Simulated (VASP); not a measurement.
# Sc (a cell with a defect) in VASP: single point with PBE+D3(BJ)

Aim: the single point of Sc (a cell with a defect) with PBE+D3(BJ).

Program: VASP 6.6.1. These are calculated values, not measurements. Logs are shortened: lines on timing, memory, paths and dates and some standing lists are left out, and cuts for length are marked.

### 1 The cell of the first run

The cell holds a defect, 13 atoms: a = 6.620 Å, b = 9.930 Å, c = 5.276 Å, α = 90.00°, β = 90.00°, γ = 120.00°.

### 2 Single point, PBE+D3(BJ)

Contents of INCAR:

```
PREC     = Accurate       # precision mode
ENCUT    = 520            # plane-wave cutoff, eV
EDIFF    = 1E-6           # SCF threshold, eV
ISMEAR   = 0              # smearing method
SIGMA    = 0.05           # smearing width, eV
LREAL    = F              # projectors in reciprocal space
LASPH    = T              # aspherical terms in the spheres
NELM     = 60             # most SCF steps
ALGO     = Normal         # electronic algorithm
ISIF     = 2              # what is computed and relaxed
LWAVE    = F              # write WAVECAR
LCHARG   = T              # write CHGCAR
GGA      = PE             # functional
IVDW     = 12             # dispersion correction
LELF     = T              # ELF
LVHAR    = T            
NBANDS   = 84             # bands
```

Contents of KPOINTS:

```
regular mesh
0
Gamma
  3 2 3
```

Contents of POSCAR:

```
Sc
1.0
    6.6200000000      0.0000000000      0.0000000000
   -4.9650000000      8.5996320000      0.0000000000
    0.0000000000      0.0000000000      5.2761400000
Sc
13
Direct
   -0.0176845473     -0.0161356905     -0.0088742907
    0.1018058488      0.1791530149      0.4791121919
   -0.0170976060      0.3272513289     -0.0299775973
    0.1528765132      0.5645565996      0.5343493539
   -0.0156439958      0.6577830307      0.0834191284
    0.1849473348      0.8998981584      0.5164703742
    0.5127042007      0.0044285616     -0.0185813872
    0.6642287240      0.2360131224      0.4338091863
    0.4761388139      0.2874857901     -0.1126185052
    0.7346822133      0.6076796077      0.6335425140
    0.4764261632      0.6964008460     -0.0109392473
    0.6501906858      0.8784739859      0.4767968629
    0.4382188627      0.4541733879      1.2721330367
```

Potentials or basis: VASP PAW PBE potentials, release 64 (Sc_sv).

Run with:

```
$ cat potpaw_PBE.64/Sc_sv/POTCAR > POTCAR
$ mpirun -np 1 vasp_std > vasp.out
```

OUTCAR:

```text
PREC = Accurate
   ENCUT = 520
   EDIFF = 1E-6
   ISMEAR = 0
   LREAL = F
   LASPH = T
   NELM = 60
   ISIF = 2
   GGA = PE
   IVDW = 12
 IVDW          = 12

 ion  position               nearest neighbor table
   1  0.982  0.984  0.991-   2 3.08  11 3.13   6 3.14   2 3.19  12 3.19   9 3.20   7 3.22   5 3.28
                            12 3.32   6 3.36   3 3.41   7 3.41
   2  0.102  0.179  0.479-  13 2.74  12 2.99   9 3.05   1 3.08   6 3.09   1 3.19   8 3.23   3 3.26
                             3 3.34
   3  0.983  0.327  0.970-   8 3.06  13 3.07   4 3.07   7 3.16   9 3.21   2 3.26   5 3.33   2 3.34
                             8 3.37   1 3.41
   4  0.153  0.565  0.534-  13 2.96   5 2.97  11 3.04  10 3.05   3 3.07  12 3.22   6 3.23   8 3.29
                             5 3.40
   5  0.984  0.658  0.083-  10 2.79   4 2.97   6 3.09  11 3.12  10 3.25   1 3.28  13 3.29   3 3.33
                             4 3.40
   6  0.185  0.900  0.516-  10 3.01   7 3.09   2 3.09   5 3.09   1 3.14  12 3.20   4 3.23   8 3.29
                             1 3.36   7 3.39
   7  0.513  0.004  0.981-  11 2.95   9 2.98   6 3.09   8 3.11   3 3.16   1 3.22  12 3.22  12 3.26
                             6 3.39   1 3.41
   8  0.664  0.236  0.434-   9 2.86   3 3.06   7 3.11   2 3.23   9 3.28   6 3.29   4 3.29  13 3.30
                             3 3.37
   9  0.476  0.287  0.887-  13 2.71   8 2.86   7 2.98   2 3.05  10 3.06   1 3.20   3 3.21   8 3.28
[... 5 lines left out ...]
  12  0.650  0.878  0.477-   2 2.99  11 3.02  10 3.12  11 3.13   1 3.19   6 3.20   7 3.22   4 3.22
                             7 3.26   1 3.32
  13  0.438  0.454  0.272-  10 2.61   9 2.71  11 2.73   2 2.74   4 2.96   3 3.07   5 3.29   8 3.30

  LATTYP: Found a simple monoclinic cell.
 ALAT       =     6.6200000000
 B/A-ratio  =     0.7970000000
 C/A-ratio  =     1.3228756170
 COS(beta)  =    -0.1889822420

  Lattice vectors:

 A1 = (   6.6200000000,   0.0000000000,   0.0000000000)
 A2 = (   0.0000000000,   0.0000000000,   5.2761400000)
 A3 = (  -1.6550000000,  -8.5996320000,   0.0000000000)

Analysis of symmetry for initial positions (statically):
=====================================================================
 Subroutine PRICEL returns:
 Original cell was already a primitive cell.

 Routine SETGRP: Setting up the symmetry group for a
 simple monoclinic supercell.

 Subroutine GETGRP returns: Found  1 space group operations
 (whereof  1 operations were pure point group operations)
 out of a pool of  4 trial point group operations.

The static configuration has the point symmetry C_1 .

Analysis of symmetry for dynamics (positions and initial velocities):
=====================================================================
 Subroutine PRICEL returns:
 Original cell was already a primitive cell.

 Routine SETGRP: Setting up the symmetry group for a
 simple monoclinic supercell.

 Subroutine GETGRP returns: Found  1 space group operations
 (whereof  1 operations were pure point group operations)
 out of a pool of  4 trial point group operations.

The dynamic configuration has the point symmetry C_1 .

 Subroutine INISYM returns: Found  1 space group operations
 (whereof  1 operations are pure point group operations),
 and found     1 'primitive' translations

----------------------------------------------------------------------------------------

                                     Primitive cell

  volume of cell :     300.3683

  direct lattice vectors                    reciprocal lattice vectors
     6.620000000  0.000000000  0.000000000     0.151057402  0.087213034  0.000000000
    -4.965000000  8.599632000  0.000000000     0.000000000  0.116284046  0.000000000
     0.000000000  0.000000000  5.276140000     0.000000000  0.000000000  0.189532499

  length of vectors
     6.620000000  9.929999775  5.276140000     0.174426065  0.116284046  0.189532499

  position of ions in fractional coordinates (direct lattice)
     0.982315453  0.983864309  0.991125709
     0.101805849  0.179153015  0.479112192
     0.982902394  0.327251329  0.970022403
     0.152876513  0.564556600  0.534349354
     0.984356004  0.657783031  0.083419128
     0.184947335  0.899898158  0.516470374
     0.512704201  0.004428562  0.981418613
     0.664228724  0.236013122  0.433809186
     0.476138814  0.287485790  0.887381495
     0.734682213  0.607679608  0.633542514
     0.476426163  0.696400846  0.989060753
[... 57 lines left out ...]
 -----------------------------------------------------------------------------

 Subroutine IBZKPT returns following result:
 ===========================================

 Found     10 irreducible k-points:

 Following reciprocal coordinates:
            Coordinates               Weight
  0.000000  0.000000  0.000000      1.000000
  0.333333  0.000000  0.000000      2.000000
  0.000000  0.500000  0.000000      1.000000
  0.333333  0.500000  0.000000      2.000000
  0.000000  0.000000  0.333333      2.000000
  0.333333  0.000000  0.333333      2.000000
 -0.333333 -0.000000  0.333333      2.000000
  0.000000  0.500000  0.333333      2.000000
  0.333333  0.500000  0.333333      2.000000
 -0.333333  0.500000  0.333333      2.000000
   k-points           NKPTS =     10   k-points in BZ     NKDIM =     10   number of bands    NBANDS=     84
   number of dos      NEDOS =    301   number of ions     NIONS =     13
   total plane-waves  NPLWV = 160000
   dimension x,y,z NGX =    50 NGY =   80 NGZ =   40
   dimension x,y,z NGXF=   100 NGYF=  160 NGZF=   80
   ions per type =              13
   NGX,Y,Z   is equivalent  to a cutoff of  12.56, 13.39, 12.60 a.u.
   NGXF,Y,Z  is equivalent  to a cutoff of  25.11, 26.79, 25.21 a.u.
 SYSTEM =  unknown system
   PREC   = accura    normal or accurate (medium, high low for compatibility)
   ISTART =      0    job   : 0-new  1-cont  2-samecut
   ICHARG =      2    charge: 1-file 2-atom 10-const
   ISPIN  =      1    spin polarized calculation?
   LNONCOLLINEAR =      F non collinear calculations
   LSORBIT =      F    spin-orbit coupling
   LASPH  =      T    aspherical Exc in radial PAW
   ENCUT  =  520.0 eV  38.22 Ry    6.18 a.u.  12.31 18.46  9.81*2*pi/ulx,y,z
   NELM   =     60;   NELMIN=  2; NELMDL= -5     # of ELM steps
   EDIFF  = 0.1E-05   stopping-criterion for ELM
   LREAL  =      F    real-space projection
   EDIFFG = 0.1E-04   stopping-criterion for IOM
   NSW    =      0    number of steps for IOM
   IBRION =     -1    ionic relax: 0-MD 1-quasi-New 2-CG
   NFREE  =      0    steps in history (QN), initial steepest desc. (CG)
   ISIF   =      2    stress and relaxation
   ISYM   =      2    0-nonsym 1-usesym 2-fastsym
   POTIM  = 0.5000    time-step for ionic-motion
   TEBEG  =    0.0;   TEEND  =   0.0 temperature during run
   PSTRESS=    0.0 pullay stress
   NELECT =     143.0000    total number of electrons
   NUPDOWN=      -1.0000    fix difference up-down
   EMIN   =  10.00;   EMAX   =-10.00  energy-range for DOS
   EFERMI =   0.00;   METHOD = LEGACY
   ISMEAR =     0;   SIGMA  =   0.05  broadening in eV -4-tet -1-fermi 0-gaus
   EFERMI_NEDOS =   21; number of points for ismear=-14 and -15
   IALGO  =     38    algorithm
   IMIX   =      4    mixing-type and parameters
     AMIX     =   0.40;   BMIX     =  1.00
     AMIX_MAG =   1.60;   BMIX_MAG =  1.00
  volume/ion in A,a.u.               =      23.11       155.92
  Fermi-wavevector in a.u.,A,eV,Ry     =   1.278308  2.415652 22.232885  1.634071
  Thomas-Fermi vector in A             =   2.410858
   LORBIT       =      0    0 simple, 1 ext, 2 COOP (PROOUT), +10 PAW based schemes
   GGA     = PE    functional components
   LHFCALC =     F    Hartree Fock is set to
   AEXX    =    0.0000 exact exchange contribution
   IVDW    =    12    specifies the selected vdW correction
   LEPSILON=     F    determine dielectric tensor
   LRPA    =     F    only Hartree local field effects (RPA)
 non-spin polarized calculation
 Gauss-broadening in eV      SIGMA  =   0.05
  energy-cutoff  :      520.00
  volume of cell :      300.37
 maximum number of plane-waves:      8103
 NGX is ok and might be reduce to    50

 number of electron     143.0000002 magnetization

 Free energy of the ion-electron system (eV)
  ---------------------------------------------------
  ext. energy  EPLUGINS =         0.00000000
  ---------------------------------------------------
  free energy    TOTEN  =       -78.83382427 eV

  energy without entropy =      -78.80940300  energy(sigma->0) =      -78.82161363

 E-fermi :   4.0043     XC(G=0): -10.1188

 val. band max:        3.9973898543   @ k =   0.3333   0.5000   0.3333
 cond. band min:       4.0135911256   @ k =   0.3333   0.0000   0.3333
 fundamental gap:      0.0162012713
 Fermi energy:         4.0043217251

 k-point     1 :       0.0000    0.0000    0.0000
  band No.  band energies     occupation
      1     -45.3334      2.00000
      2     -45.3136      2.00000
      3     -45.2807      2.00000
      4     -45.2631      2.00000
      5     -45.2460      2.00000
      6     -45.2271      2.00000
[... 849 lines left out ...]
     82       4.9322      0.00000
     83       5.0466      0.00000
 [bands above 83 left out]

------------------------ aborting loop because EDIFF is reached ----------------------------------------

 Edisp (eV)   -5.40249

 E8    (eV) :    -2.6238

  FORCE on cell =-STRESS in cart. coord.  units (eV):
  Direction    XX          YY          ZZ          XY          YZ          ZX
  --------------------------------------------------------------------------------------
  -------------------------------------------------------------------------------------
  Total       0.16026     2.42008     3.36098     0.25141     1.59621     0.76236
  in kB       0.85484    12.90878    17.92763     1.34105     8.51426     4.06646
  external pressure =       10.56 kB  Pullay stress =        0.00 kB

 VOLUME and BASIS-vectors are now :
 -----------------------------------------------------------------------------
  energy-cutoff  :      520.00
  volume of cell :      300.37
      direct lattice vectors                 reciprocal lattice vectors
     6.620000000  0.000000000  0.000000000     0.151057402  0.087213034  0.000000000
    -4.965000000  8.599632000  0.000000000     0.000000000  0.116284046  0.000000000
     0.000000000  0.000000000  5.276140000     0.000000000  0.000000000  0.189532499

 POSITION                                       TOTAL-FORCE (eV/Angst)
 -----------------------------------------------------------------------------------
      1.61804      8.46087      5.22932         0.018011     -0.005788      0.009643
     -0.21554      1.54065      2.52786        -0.003773     -0.008905     -0.000659
      4.88201      2.81424      5.11797        -0.021623      0.011632      0.002057
     -1.79098      4.85498      2.81930         0.017167      0.012290      0.008041
      3.25054      5.65669      0.44013        -0.012189      0.007902      0.019760
     -3.24364      7.73879      2.72497         0.002363     -0.017573     -0.013956
      3.37211      0.03808      5.17810         0.000591      0.007606      0.006984
      3.22539      2.02963      2.28884         0.018192      0.002866     -0.008001
      1.72467      2.47227      4.68195         0.012674     -0.017935     -0.016334
      1.84647      5.22582      3.34266        -0.000847     -0.016433      0.001412
     -0.30369      5.98879      5.21842        -0.008850     -0.007523     -0.011147
     -0.05736      7.55455      2.51565        -0.019325      0.008883     -0.012207
      0.64604      3.90572      1.43581        -0.002390      0.022978      0.014409
 -----------------------------------------------------------------------------------
    total drift:                                0.000410      0.000380      0.000168

  FREE ENERGIE OF THE ION-ELECTRON SYSTEM (eV)
  ---------------------------------------------------
  free  energy   TOTEN  =       -84.2363115504 eV

  energy  without entropy=      -84.2118902755  energy(sigma->0) =      -84.22410091
```

Wall time 11 min (1 thread of Intel Xeon (Emerald Rapids), shared host); peak memory 0.45 GiB.

Results:

| Item | Value |
| --- | --- |
| Free energy | -84.2363 eV |
| Pressure | 1.1 GPa |
| Largest force | 0.027 eV/Å |
| Band gap on the k mesh | zero (an odd number of electrons rules out a gap without spin polarisation) |
| Dispersion energy per atom | -0.416 eV |

Forces on the atoms (eV/Å):
```
Sc   0.018 -0.006  0.010
Sc  -0.004 -0.009 -0.001
Sc  -0.022  0.012  0.002
Sc   0.017  0.012  0.008
Sc  -0.012  0.008  0.020
Sc   0.002 -0.018 -0.014
Sc   0.001  0.008  0.007
Sc   0.018  0.003 -0.008
Sc   0.013 -0.018 -0.016
Sc  -0.001 -0.016  0.001
Sc  -0.009 -0.008 -0.011
Sc  -0.019  0.009 -0.012
Sc  -0.002  0.023  0.014
```

Caveat: the k points lie up to 0.40 Å⁻¹ apart, too coarse for converged energies and pressures of a metal.
